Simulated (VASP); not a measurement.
A run of VASP 6.6.1 is set up as follows.

The input INCAR:

```
ALGO = Normal
EDIFF = 1E-7
EDIFFG = -0.002
ENCUT = 520
GGA_COMPAT = False
IBRION = 2
ISIF = 2
ISMEAR = 0
LASPH = True
LCHARG = False
LREAL = False
LWAVE = False
NELM = 120
NELMIN = 4
NSW = 60
PREC = Accurate
SIGMA = 0.02
```

Contents of KPOINTS:

```
k-points
0
Gamma
  8 8 8
```

The input POSCAR:

```
MgO
1.0
    0.0166426163      2.0761663841      2.0595237678
    2.0761663841      0.0166426163      2.0595237678
    2.0928090005      2.0928090005      0.0000000000
Mg O
1 1
Direct
    0.0000000000      0.0000000000      0.0000000000
    0.5000000000      0.5000000000      0.5000000000
```

Potentials or basis: VASP PAW LDA potentials, release 64 (Mg, O).

Run with:

```console
$ cat potpaw_LDA.64/Mg/POTCAR potpaw_LDA.64/O/POTCAR > POTCAR
$ mpirun -np 1 vasp_std > vasp.out
```

(1) Predict the band gap on the k mesh.

Answers

(1) 5.10 eV.

Caveat: the cell differs from its parent crystal (strained cell).

The LDA relaxation behind this (2 atoms in its input) took 7.5 s (wall time) on one MPI rank of Intel Xeon Platinum 8259CL (Skylake/Cascade Lake). The host was shared with other jobs.
